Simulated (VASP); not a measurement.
Here is a VASP 6.6.1 calculation.

File INCAR:

```
SYSTEM = NaI
PREC     = Accurate       ! precision mode
ENCUT    = 500            ! plane-wave cutoff, eV
EDIFF    = 1E-8           ! SCF threshold, eV
ISMEAR   = 0              ! smearing method
SIGMA    = 0.01           ! smearing width, eV
LREAL    = .FALSE.        ! projectors in reciprocal space
LASPH    = .TRUE.         ! aspherical terms in the spheres
NELM     = 120            ! most SCF steps
ALGO     = Normal         ! electronic algorithm
ISIF     = 2              ! what is computed and relaxed
LWAVE    = .FALSE.        ! write WAVECAR
LCHARG   = .FALSE.        ! write CHGCAR
IBRION   = 8              ! ionic algorithm
NSW      = 1              ! ionic steps
LEPSILON = .TRUE.         ! dielectric tensor by DFPT
GGA_COMPAT= .FALSE.
```

The input KPOINTS:

```
Automatic mesh
0
G
  6 6 6
  0 0 0
```

Contents of POSCAR:

```
NaI
1.0
    0.0000000000      3.3200000000      3.3200000000
    3.3200000000      0.0000000000      3.3200000000
    3.3200000000      3.3200000000      0.0000000000
Na I
1 1
Direct
    0.0000000000      0.0000000000      0.0000000000
    0.5000000000      0.5000000000      0.5000000000
```

Potentials or basis: VASP PAW LDA potentials, release 64 (Na_pv, I).

Run with:

```console
$ cat potpaw_LDA.64/Na_pv/POTCAR potpaw_LDA.64/I/POTCAR > POTCAR
$ mpirun -np 1 vasp_std > vasp.out
```

Problem. What does it give for the electronic dielectric tensor (diagonal)?

Solution. 3.34.

Problem. Predict the Born charges (mean of the diagonal).

Solution. Na +1.23; I -1.23 e.

Problem. Predict the highest phonon frequency at Γ, LO-TO splitting left out.

Solution. 73 cm⁻¹.

Phonon frequencies in cm⁻¹ (negative: imaginary):
```
              q point     frequencies
(0.000, 0.000, 0.000)  0 0 0 73 73 73
```

Caveat: the cell stands under pressure or tension, which shifts response properties.

Time and hardware: the LDA phonon run behind this took 3.8 min on one MPI rank of Intel Xeon 8481C. The host was shared with other jobs.
